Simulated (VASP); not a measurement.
Set up this calculation in VASP 6.6.1, as the native input.

| Property | Result |
| --- | --- |
| Task | relaxation of cell and atoms |
| Functional | PBE |
| Potentials or basis | VASP PAW PBE potentials, release 64 (Er, Os) |
| Cutoff | 600 eV |
| k mesh | 6 × 6 × 6 |
| Occupations | gaussian, width 0.1 eV |
| Spin | no spin polarisation |
| Dipole correction | no |
| Further INCAR settings | ALGO = Normal; EDIFF = 1e-07; IBRION = 2; EDIFFG = -0.04; NSW = 90; ISIF = 3 |

The structure of ErOs lies in POSCAR:

```
ErOs
1.0
    0.0000000000      2.8109602800      2.8109602800
    2.8109602800      0.0000000000      2.8109602800
    2.8109602800      2.8109602800      0.0000000000
Er Os
1 1
Direct
    0.5000000000      0.5000000000      0.5000000000
    0.0000000000      0.0000000000      0.0000000000
```

The cell was generated, and may not be a known phase.

One way to write it, as run:

INCAR

```
PREC = Accurate ; ENCUT = 600
EDIFF = 1E-7 ; ISMEAR = 0
SIGMA = 0.1 ; LREAL = False
LASPH = True ; NELM = 200
ALGO = Normal ; ISIF = 3
LWAVE = False ; LCHARG = False
GGA = PE ; IBRION = 2
NSW = 90 ; EDIFFG = -0.04
GGA_COMPAT = False ; NELMIN = 4
LMAXMIX = 6
```

KPOINTS

```
Automatic mesh
0
Gamma
  6 6 6
```

Potentials or basis: VASP PAW PBE potentials, release 64 (Er, Os).

Launch:

```bash
$ cat potpaw_PBE.64/Er/POTCAR potpaw_PBE.64/Os/POTCAR > POTCAR
$ mpirun -np 1 vasp_std > vasp.out
```

It gave:

| Quantity | Value |
| --- | --- |
| Relaxed volume | 21.54 Å³/atom |
| Relaxed cell | a = 3.935 Å, b = 3.935 Å, c = 3.935 Å, α = 60.00°, β = 60.00°, γ = 60.00° |
| Space group after relaxing (to 0.1 Å) | Fm-3m (No. 225) |
| Energy gained by relaxing | 6.8 meV/atom |
| Ionic steps | 5 |
| Pressure after relaxing | -0.2 GPa |
| Band gap on the k mesh | zero (bands 15 and 16 overlap by 0.32 eV) |

Caveat: spin-orbit coupling is left out, which moves the levels of the heavy elements; semilocal functionals describe open f shells poorly, which spoils levels, moments and volumes.

Wall time 3.3 min on 1 thread of Intel Xeon 8481C, on a shared host, peak memory 0.21 GiB.
